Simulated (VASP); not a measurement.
Input of a VASP 6.6.1 run:

File INCAR:

```
PREC = Accurate
ENCUT = 520
EDIFF = 1E-7
ISMEAR = -1
SIGMA = 0.02
LREAL = F
LASPH = T
NELM = 60
ALGO = Normal
ISIF = 2
LWAVE = F
LCHARG = F
LDIPOL = T
IDIPOL = 3
DIPOL = 0.5 0.5 0.313
GGA = PE
NBANDS = 18
```

KPOINTS

```
Automatic mesh
0
Gamma
  12 12 1
```

File POSCAR:

```
NiSO
1.0
    3.0900850705      0.0000000000      0.0000000000
   -1.5450425353      2.6760921709      0.0000000000
    0.0000000000      0.0000000000     28.7292417592
Ni O S
1 1 1
Direct
    0.0000000000      0.0000000000      0.3172237342
    0.3333333333      0.6666666667      0.3483902844
    0.6666666667      0.3333333333      0.2741949825
```

Potentials or basis: VASP PAW PBE potentials, release 64 (Ni, O, S).

Run with:

```console
$ cat potpaw_PBE.64/Ni/POTCAR potpaw_PBE.64/O/POTCAR potpaw_PBE.64/S/POTCAR > POTCAR
$ mpirun -np 1 vasp_std > vasp.out
```

**Question.** What does it give for the band gap on the k mesh?

**Answer.** 0.37 eV (least direct gap 0.90 eV).

**Question.** Predict the largest force.

**Answer.** 0.011 eV/Å.

Forces in eV/Å, atoms in the order of the input:
```
Ni   0.000  0.000  0.003
O    0.000  0.000  0.008
S    0.000  0.000 -0.011
```

Caveat: the run has no spin polarisation. Spin polarisation is off, so any magnetic state and its effect on volume and gap are missing.

The PBE single point behind this (3 atoms in its input) took 72 s of wall time on one MPI rank of Intel Xeon 6975P-C (Granite Rapids). The host was shared with other jobs, which can slow a run.
